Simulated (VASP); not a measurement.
# SnSe2 (P-3m1) in VASP: relaxation of cell and atoms with PBE+D3(BJ)

Aim: the relaxation of cell and atoms of SnSe2 with PBE+D3(BJ).

Program: VASP 6.6.1. These are calculated values, not measurements. Logs are shortened: lines on timing, memory, paths and dates and some standing lists are left out, and cuts for length are marked.

### Step 1. The cell of the first run

Symmetry: P-3m1, No. 164, trigonal system. Conventional cell: a = 3.811 Å, b = 3.811 Å, c = 6.136 Å, α = 90.00°, β = 90.00°, γ = 120.00°. Within 3.5 Å of Sn (site symmetry -3m) lie 6 Se at 2.68 Å. Se (site symmetry 3m) has 3 Sn at 2.68 Å within 3.5 Å.

### Step 2. Relaxation of cell and atoms, PBE+D3(BJ)

Input file INCAR:

```
PREC     = Accurate       # precision mode
ENCUT    = 500            # plane-wave cutoff, eV
EDIFF    = 1E-7           # SCF threshold, eV
ISMEAR   = 0              # smearing method
SIGMA    = 0.01           # smearing width, eV
LREAL    = False          # projectors in reciprocal space
LASPH    = True           # aspherical terms in the spheres
NELM     = 120            # most SCF steps
ALGO     = Normal         # electronic algorithm
ISIF     = 3              # what is computed and relaxed
LWAVE    = False          # write WAVECAR
LCHARG   = False          # write CHGCAR
GGA      = PE             # functional
IVDW     = 12             # dispersion correction
IBRION   = 2              # ionic algorithm
NSW      = 80             # ionic steps
EDIFFG   = -0.01          # ionic threshold
GGA_COMPAT= False        
NELMIN   = 4
```

Input file KPOINTS:

```
Automatic mesh
0
Gamma
  6 6 4
```

Input file POSCAR:

```
SnSe2
1.0
    3.8110000000      0.0000000000      0.0000000000
   -1.9055000000      3.3004228100      0.0000000000
    0.0000000000      0.0000000000      6.1360000000
Sn Se
1 2
Direct
    0.0000000000      0.0000000000      0.0000000000
    0.3333333333      0.6666666667      0.2490000000
    0.6666666667      0.3333333333      0.7510000000
```

Potentials or basis: VASP PAW PBE potentials, release 64 (Sn_d, Se).

On the command line:

```bash
$ cat potpaw_PBE.64/Sn_d/POTCAR potpaw_PBE.64/Se/POTCAR > POTCAR
$ mpirun -np 1 vasp_std > vasp.out
```

OUTCAR:

```text
PREC = Accurate
   ENCUT = 500
   EDIFF = 1E-7
   ISMEAR = 0
   LREAL = False
   LASPH = True
   NELM = 120
   ISIF = 3
   GGA = PE
   IVDW = 12
   IBRION = 2
   NSW = 80
   EDIFFG = -0.01
   NELMIN = 4
 IVDW          = 12

 ion  position               nearest neighbor table
   1  0.000  0.000  0.000-   2 2.68   3 2.68   3 2.68   2 2.68   3 2.68   2 2.68
   2  0.333  0.667  0.249-   1 2.68   1 2.68   1 2.68
   3  0.667  0.333  0.751-   1 2.68   1 2.68   1 2.68

  LATTYP: Found a hexagonal cell.
 ALAT       =     3.8110000000
 C/A-ratio  =     1.6100760955

  Lattice vectors:

 A1 = (   3.8110000000,   0.0000000000,   0.0000000000)
 A2 = (  -1.9055000000,   3.3004228100,   0.0000000000)
 A3 = (   0.0000000000,   0.0000000000,   6.1360000000)

Analysis of symmetry for initial positions (statically):
=====================================================================
 Subroutine PRICEL returns:
 Original cell was already a primitive cell.

 Routine SETGRP: Setting up the symmetry group for a
 hexagonal supercell.

 Subroutine GETGRP returns: Found 12 space group operations
 (whereof 12 operations were pure point group operations)
 out of a pool of 24 trial point group operations.

The static configuration has the point symmetry D_3d.

Analysis of symmetry for dynamics (positions and initial velocities):
=====================================================================
 Subroutine PRICEL returns:
 Original cell was already a primitive cell.

 Routine SETGRP: Setting up the symmetry group for a
 hexagonal supercell.

 Subroutine GETGRP returns: Found 12 space group operations
 (whereof 12 operations were pure point group operations)
 out of a pool of 24 trial point group operations.

The dynamic configuration has the point symmetry D_3d.

 Subroutine INISYM returns: Found 12 space group operations
 (whereof 12 operations are pure point group operations),
 and found     1 'primitive' translations

----------------------------------------------------------------------------------------

                                     Primitive cell

  volume of cell :      77.1781

  direct lattice vectors                    reciprocal lattice vectors
     3.811000000  0.000000000  0.000000000     0.262398321  0.151495741  0.000000000
    -1.905500000  3.300422810  0.000000000     0.000000000  0.302991482  0.000000000
     0.000000000  0.000000000  6.136000000     0.000000000  0.000000000  0.162972621

  length of vectors
     3.811000000  3.810999997  6.136000000     0.302991482  0.302991482  0.162972621

  position of ions in fractional coordinates (direct lattice)
     0.000000000  0.000000000  0.000000000
     0.333333333  0.666666667  0.249000000
     0.666666667  0.333333333  0.751000000

  ion indices of the primitive-cell ions
   primitive index   ion index
                 1           1
                 2           2
                 3           3

----------------------------------------------------------------------------------------

 KPOINTS: Automatic mesh

Automatic generation of k-mesh.
 Grid dimensions read from file:
 generate k-points for:    6    6    4

 Generating k-lattice:

  Cartesian coordinates                     Fractional coordinates (reciprocal lattice)
     0.043733053  0.025249290  0.000000000     0.166666667  0.000000000  0.000000000
     0.000000000  0.050498580  0.000000000     0.000000000  0.166666667  0.000000000
     0.000000000  0.000000000  0.040743155     0.000000000  0.000000000  0.250000000

  Length of vectors
     0.050498580  0.050498580  0.040743155

  Shift w.r.t. Gamma in fractional coordinates (k-lattice)
     0.000000000  0.000000000  0.000000000

 Subroutine IBZKPT returns following result:
 ===========================================

 Found     24 irreducible k-points:

 Following reciprocal coordinates:
            Coordinates               Weight
  0.000000  0.000000  0.000000      1.000000
  0.166667 -0.000000  0.000000      6.000000
  0.333333 -0.000000  0.000000      6.000000
  0.500000 -0.000000  0.000000      3.000000
  0.166667  0.166667  0.000000      6.000000
  0.333333  0.166667  0.000000     12.000000
[... 16 lines left out ...]
  0.333333  0.166667  0.500000     12.000000
  0.333333  0.333333  0.500000      2.000000
   k-points           NKPTS =     24   k-points in BZ     NKDIM =     24   number of bands    NBANDS=     17
   number of dos      NEDOS =    301   number of ions     NIONS =      3
   total plane-waves  NPLWV =  37632
   dimension x,y,z NGX =    28 NGY =   28 NGZ =   48
   dimension x,y,z NGXF=    56 NGYF=   56 NGZF=   96
   ions per type =               1   2
   NGX,Y,Z   is equivalent  to a cutoff of  12.21, 12.21, 13.00 a.u.
   NGXF,Y,Z  is equivalent  to a cutoff of  24.43, 24.43, 26.01 a.u.
 SYSTEM =  unknown system
   PREC   = accura    normal or accurate (medium, high low for compatibility)
   ISTART =      0    job   : 0-new  1-cont  2-samecut
   ICHARG =      2    charge: 1-file 2-atom 10-const
   ISPIN  =      1    spin polarized calculation?
   LNONCOLLINEAR =      F non collinear calculations
   LSORBIT =      F    spin-orbit coupling
   LASPH  =      T    aspherical Exc in radial PAW
   ENCUT  =  500.0 eV  36.75 Ry    6.06 a.u.   6.95  6.95 11.19*2*pi/ulx,y,z
   NELM   =    120;   NELMIN=  4; NELMDL= -5     # of ELM steps
   EDIFF  = 0.1E-06   stopping-criterion for ELM
   LREAL  =      F    real-space projection
   EDIFFG = -.1E-01   stopping-criterion for IOM
   NSW    =     80    number of steps for IOM
   IBRION =      2    ionic relax: 0-MD 1-quasi-New 2-CG
   NFREE  =      1    steps in history (QN), initial steepest desc. (CG)
   ISIF   =      3    stress and relaxation
   ISYM   =      2    0-nonsym 1-usesym 2-fastsym
   POTIM  = 0.5000    time-step for ionic-motion
   TEBEG  =    0.0;   TEEND  =   0.0 temperature during run
   PSTRESS=    0.0 pullay stress
   NELECT =      26.0000    total number of electrons
   NUPDOWN=      -1.0000    fix difference up-down
   EMIN   =  10.00;   EMAX   =-10.00  energy-range for DOS
   EFERMI =   0.00;   METHOD = LEGACY
   ISMEAR =     0;   SIGMA  =   0.01  broadening in eV -4-tet -1-fermi 0-gaus
   EFERMI_NEDOS =   21; number of points for ismear=-14 and -15
   IALGO  =     38    algorithm
   IMIX   =      4    mixing-type and parameters
     AMIX     =   0.40;   BMIX     =  1.00
     AMIX_MAG =   1.60;   BMIX_MAG =  1.00
  volume/ion in A,a.u.               =      25.73       173.61
  Fermi-wavevector in a.u.,A,eV,Ry     =   1.139116  2.152617 17.654722  1.297585
  Thomas-Fermi vector in A             =   2.275820
   LORBIT       =      0    0 simple, 1 ext, 2 COOP (PROOUT), +10 PAW based schemes
   GGA     = PE    functional components
   LHFCALC =     F    Hartree Fock is set to
   AEXX    =    0.0000 exact exchange contribution
   IVDW    =    12    specifies the selected vdW correction
   LEPSILON=     F    determine dielectric tensor
   LRPA    =     F    only Hartree local field effects (RPA)
 conjugate gradient relaxation of ions
 non-spin polarized calculation
 Gauss-broadening in eV      SIGMA  =   0.01
  energy-cutoff  :      500.00
  volume of cell :       77.18
 maximum number of plane-waves:      1968
   NGX = 13   NGY = 13   NGZ = 23

--------------------------------------- Ionic step        1  -------------------------------------------

 number of electron      26.0000006 magnetization

 Free energy of the ion-electron system (eV)
  ---------------------------------------------------
  ext. energy  EPLUGINS =         0.00000000
  ---------------------------------------------------
  free energy    TOTEN  =       -11.73726014 eV

  energy without entropy =      -11.73726014  energy(sigma->0) =      -11.73726014

------------------------ aborting loop because EDIFF is reached ----------------------------------------

 Edisp (eV)   -1.08284

 E8    (eV) :    -0.4736

  FORCE on cell =-STRESS in cart. coord.  units (eV):
  Direction    XX          YY          ZZ          XY          YZ          ZX
  --------------------------------------------------------------------------------------
  -------------------------------------------------------------------------------------
  Total       1.38910     1.38910     2.04477    -0.00000     0.00000     0.00000
  in kB      28.83707    28.83707    42.44830    -0.00000     0.00000     0.00000
  external pressure =       33.37 kB  Pullay stress =        0.00 kB
[... 100 lines left out ...]
  FREE ENERGIE OF THE ION-ELECTRON SYSTEM (eV)
  ---------------------------------------------------
  free  energy   TOTEN  =       -12.8713139984 eV

  energy  without entropy=      -12.8713139984  energy(sigma->0) =      -12.87131400

 E-fermi :   3.9622     XC(G=0):  -9.3735

 val. band max:        3.8974108011   @ k =   0.1667  -0.0000   0.0000
 cond. band min:       4.5940119945   @ k =   0.5000  -0.0000   0.5000
 fundamental gap:      0.6966011934
 Fermi energy:         3.9622014047

 k-point     1 :       0.0000    0.0000    0.0000
  band No.  band energies     occupation
      1     -17.3056      2.00000
      2     -17.3056      2.00000
      3     -17.2694      2.00000
      4     -17.2583      2.00000
      5     -17.2583      2.00000
      6      -9.7919      2.00000
[... 9 lines left out ...]
     16       8.5840      0.00000
     17       8.5840      0.00000
[... 443 lines left out ...]
      1     -17.3189      2.00000
      2     -17.3189      2.00000
      3     -17.2589      2.00000
      4     -17.2589      2.00000
      5     -17.2392      2.00000
      6      -7.8174      2.00000
[... 9 lines left out ...]
     16       8.3245      0.00000
     17       9.8546      0.00000

[... ionic steps 4 to 12 ...]

--------------------------------------- Ionic step       13  -------------------------------------------

 number of electron      26.0000015 magnetization

------------------------ aborting loop because EDIFF is reached ----------------------------------------

 Edisp (eV)   -1.09209

 E8    (eV) :    -0.4780
[... 71 lines left out ...]
  energy  without entropy=      -12.8869782938  energy(sigma->0) =      -12.88697829

--------------------------------------- Ionic step       15  -------------------------------------------

 number of electron      26.0000015 magnetization

 Free energy of the ion-electron system (eV)
  ---------------------------------------------------
  ext. energy  EPLUGINS =         0.00000000
  ---------------------------------------------------
  free energy    TOTEN  =       -11.79648568 eV

  energy without entropy =      -11.79648568  energy(sigma->0) =      -11.79648568

 E-fermi :   4.3953     XC(G=0):  -9.5572

 val. band max:        4.3480568573   @ k =   0.1667  -0.0000   0.0000
 cond. band min:       4.9687488602   @ k =   0.5000  -0.0000   0.2500
 fundamental gap:      0.6206920029
 Fermi energy:         4.3952719403

 k-point     1 :       0.0000    0.0000    0.0000
  band No.  band energies     occupation
      1     -16.9863      2.00000
      2     -16.9863      2.00000
      3     -16.9543      2.00000
      4     -16.9425      2.00000
      5     -16.9425      2.00000
      6      -9.5116      2.00000
[... 9 lines left out ...]
     16       8.8871      0.00000
     17       8.8872      0.00000
[... 492 lines left out ...]
  FREE ENERGIE OF THE ION-ELECTRON SYSTEM (eV)
  ---------------------------------------------------
  free  energy   TOTEN  =       -12.8870958788 eV

  energy  without entropy=      -12.8870958788  energy(sigma->0) =      -12.88709588

 reached required accuracy - stopping structural energy minimisation
```

It took 8.1 min on 1 thread of Intel Xeon 8481C, shared host; peak memory 0.22 GiB.

What came out:

```
Free energy                           : -12.8871 eV
Relaxed volume                        : 25.60 Å³/atom
Relaxed cell                          : a = 3.844 Å, b = 3.844 Å, c = 6.002 Å, α = 90.00°, β = 90.00°, γ = 120.00°
Space group after relaxing (to 0.1 Å) : P-3m1 (No. 164)
Energy gained by relaxing             : 22.3 meV/atom
Ionic steps                           : 15
Pressure after relaxing               : 0.0 GPa
Band gap on the k mesh                : 0.62 eV (least direct gap 0.78 eV)
Dispersion energy per atom            : -0.364 eV
```

The path:
```
step  energy change (eV)  largest force (eV/Å)  pressure (GPa)  volume (Å³)
   1              0.0000                0.8084            3.34        77.18
   2             -0.0191                0.2923           -2.86        83.32
   3             -0.0512                0.1599           -0.41        80.50
   4             -0.0512                0.1716           -0.34        80.43
   5             -0.0548                0.1271           -0.21        79.92
   6             -0.0568                0.0569            0.00        79.13
   7             -0.0591                0.0440           -0.03        78.82
   8             -0.0644                0.0065           -0.08        77.89
   9             -0.0656                0.0671            0.02        76.00
  10             -0.0668                0.0293           -0.04        76.84
  11             -0.0668                0.0323           -0.04        76.77
  12             -0.0666                0.0587            0.26        76.63
  13             -0.0670                0.0025            0.08        76.71
  14             -0.0669                0.0062           -0.15        77.01
  15             -0.0670                0.0006            0.00        76.81
```

Final structure:
```yaml
crystal:
  lattice:
    - [3.84429, 0.00000, 0.00000]
    - [-1.92214, 3.32925, 0.00000]
    - [0.00000, 0.00000, 6.00168]
  atoms:
    - { symbol: Sn, position: [0.00000, 0.00000, 0.00000] }
    - { symbol: Se, position: [0.33333, 0.66667, 0.26532] }
    - { symbol: Se, position: [0.66667, 0.33333, 0.73468] }
```

Caveat: semilocal functionals underestimate gaps, and a narrow one can read as zero; spin-orbit coupling is left out, which moves the levels of the heavy elements. A k mesh can miss the band edges.
